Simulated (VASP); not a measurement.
# SnTe (Fm-3m) in VASP: notebook, part 3 of 3

VASP 6.6.1. Earlier steps stand in the parts before.

## (6) Relaxation of cell and atoms, PBE+D3(BJ)

INCAR reads:

```
PREC = Accurate ; ENCUT = 500
EDIFF = 1E-7 ; ISMEAR = 0
SIGMA = 0.01 ; LREAL = False
LASPH = True ; NELM = 120
ALGO = Normal ; ISIF = 3
LWAVE = False ; LCHARG = False
GGA = PE ; IVDW = 12
IBRION = 2 ; NSW = 100
EDIFFG = -0.002 ; GGA_COMPAT = False
NELMIN = 4
```

KPOINTS reads:

```
regular mesh
0
Gamma
  10 10 10
```

POSCAR reads:

```
SnTe
1.0
    0.0000000000      3.1546262175      3.1546262175
    3.1546262175      0.0000000000      3.1546262175
    3.1546262175      3.1546262175      0.0000000000
Sn Te
1 1
Direct
    0.0000000000      0.0000000000      0.0000000000
    0.5000000000      0.5000000000      0.5000000000
```

Potentials or basis: VASP PAW PBE potentials, release 64 (Sn_d, Te).

The run is started by

```sh
> cat potpaw_PBE.64/Sn_d/POTCAR potpaw_PBE.64/Te/POTCAR > POTCAR
> mpirun -np 1 vasp_std > vasp.out
```

OUTCAR:

```text
PREC = Accurate
   ENCUT = 500
   EDIFF = 1E-7
   ISMEAR = 0
   LREAL = False
   LASPH = True
   NELM = 120
   ISIF = 3
   GGA = PE
   IVDW = 12
   IBRION = 2
   NSW = 100
   EDIFFG = -0.002
   NELMIN = 4
 IVDW          = 12

 ion  position               nearest neighbor table
   1  0.000  0.000  0.000-   2 3.15   2 3.15   2 3.15   2 3.15   2 3.15   2 3.15
   2  0.500  0.500  0.500-   1 3.15   1 3.15   1 3.15   1 3.15   1 3.15   1 3.15

  LATTYP: Found a face centered cubic cell.
 ALAT       =     6.3092524350

  Lattice vectors:

 A1 = (   0.0000000000,   3.1546262175,   3.1546262175)
 A2 = (   3.1546262175,   0.0000000000,   3.1546262175)
 A3 = (   3.1546262175,   3.1546262175,   0.0000000000)

Analysis of symmetry for initial positions (statically):
=====================================================================
 Subroutine PRICEL returns:
 Original cell was already a primitive cell.

 Routine SETGRP: Setting up the symmetry group for a
 face centered cubic supercell.

 Subroutine GETGRP returns: Found 48 space group operations
[... 231 lines left out ...]
      6      -5.8603      2.00000
      7       2.2354      2.00000
      8       4.7862      2.00000
      9       4.7862      2.00000
     10       4.7862      2.00000
     11      10.2681      0.00000
     12      10.2681      0.00000
     13      10.2681      0.00000
     14      11.6786      0.00000
[... 377 lines left out ...]
      1     -14.9917      2.00000
      2     -14.9762      2.00000
      3     -14.9759      2.00000
      4     -14.9654      2.00000
      5     -14.9651      2.00000
      6      -4.6766      2.00000
      7       0.0353      2.00000
      8       2.9702      2.00000
      9       3.5352      2.00000
     10       3.7437      2.00000
     11       9.6411      0.00000
     12      10.7735      0.00000
     13      10.8751      0.00000
     14      11.2422      0.00000

 [... further k-points ...]

------------------------ aborting loop because EDIFF is reached ----------------------------------------

 Edisp (eV)   -0.79955

 E8    (eV) :    -0.3768

  FORCE on cell =-STRESS in cart. coord.  units (eV):
  Direction    XX          YY          ZZ          XY          YZ          ZX
  --------------------------------------------------------------------------------------
  -------------------------------------------------------------------------------------
  Total       0.00239     0.00239     0.00239    -0.00000     0.00000     0.00000
  in kB       0.06103     0.06103     0.06103    -0.00000     0.00000     0.00000
  external pressure =        0.06 kB  Pullay stress =        0.00 kB

 VOLUME and BASIS-vectors are now :
 -----------------------------------------------------------------------------
  energy-cutoff  :      500.00
  volume of cell :       62.73
      direct lattice vectors                 reciprocal lattice vectors
     0.000000000  3.153738826  3.153738826    -0.158541981  0.158541981  0.158541981
     3.153738826 -0.000000000  3.153738826     0.158541981 -0.158541981  0.158541981
     3.153738826  3.153738826  0.000000000     0.158541981  0.158541981 -0.158541981

 POSITION                                       TOTAL-FORCE (eV/Angst)
 -----------------------------------------------------------------------------------
      6.30748      3.15374      3.15374         0.000000     -0.000000      0.000000
      3.15374      3.15374      3.15374        -0.000000      0.000000     -0.000000
 -----------------------------------------------------------------------------------
    total drift:                                0.000000      0.000000      0.000000

  FREE ENERGIE OF THE ION-ELECTRON SYSTEM (eV)
  ---------------------------------------------------
  free  energy   TOTEN  =        -8.3444550514 eV

  energy  without entropy=       -8.3444550514  energy(sigma->0) =       -8.34445505

 reached required accuracy - stopping structural energy minimisation
```

CONTCAR:

```text
SnTe
   1.00000000000000
     0.0000000000000000    3.1537388261554384    3.1537388261554384
     3.1537388261554384   -0.0000000000000000    3.1537388261554384
     3.1537388261554384    3.1537388261554384    0.0000000000000000
  Sn              Te
     1     1
Direct
     0.0000000000000000    1.0000000000000000    1.0000000000000000
     0.5000000000000000    0.5000000000000000    0.5000000000000000

  0.00000000E+00  0.00000000E+00  0.00000000E+00
  0.00000000E+00  0.00000000E+00  0.00000000E+00
```

Wall time 45 s (1 thread of Intel Xeon 8481C, shared host); peak memory 0.23 GiB.

What came out:

| Item | Value |
| --- | --- |
| Free energy | -8.3445 eV |
| Relaxed volume | 31.37 Å³/atom |
| Relaxed cell | a = 4.460 Å, b = 4.460 Å, c = 4.460 Å, α = 60.00°, β = 60.00°, γ = 60.00° |
| Space group after relaxing (to 0.1 Å) | Fm-3m (No. 225) |
| Energy gained by relaxing | 0.0 meV/atom |
| Ionic steps | 2 |
| Pressure after relaxing | 0.0 GPa |
| Band gap on the k mesh | 0.09 eV |
| Dispersion energy per atom | -0.400 eV |

Final structure:
```
Sn Te
1.0
     0.00000    3.15374    3.15374
     3.15374    0.00000    3.15374
     3.15374    3.15374    0.00000
Sn Te
1 1
Direct
  0.00000 0.00000 0.00000
  0.50000 0.50000 0.50000
```

Caveat: semilocal functionals underestimate gaps, and a narrow one can read as zero; spin-orbit coupling is left out, which moves the levels of the heavy elements. A k mesh can miss the band edges.

## (7) Overview

```tsv
task	cell	k mesh	smearing	gap on the mesh (eV)	pressure (GPa)	relaxed volume (Å³/atom)
single point	a = 4.461 Å, angles 60.0°, 2 atoms	12 × 12 × 12	gaussian 0.1 eV	0.08	-0.1	-
relaxation of cell and atoms	relaxed from a = 4.505 Å, angles 60.0°, 2 atoms	12 × 12 × 12	gaussian 0.1 eV	0.09	0.0	31.38
single point	a = 4.461 Å, angles 60.0°, 2 atoms	10 × 10 × 10	gaussian 0.01 eV	0.08	-0.1	-
single point	a = 4.505 Å, angles 60.0°, 2 atoms	6 × 6 × 6	gaussian 0.1 eV	none	-1.3	-
relaxation of cell and atoms	relaxed from a = 4.461 Å, angles 60.0°, 2 atoms	10 × 10 × 10	gaussian 0.01 eV	0.09	0.0	31.37
```

Alike in all rows: level PBE+D3(BJ); potentials or basis VASP PAW PBE potentials, release 64 (Sn_d, Te); no spin polarisation; cutoff (eV) 500.

Caveats: semilocal functionals underestimate gaps, and a narrow one can read as zero; spin-orbit coupling is left out, which moves the levels of the heavy elements.

Total energies depend on the potentials used, so only differences within one code and one set of settings carry meaning.
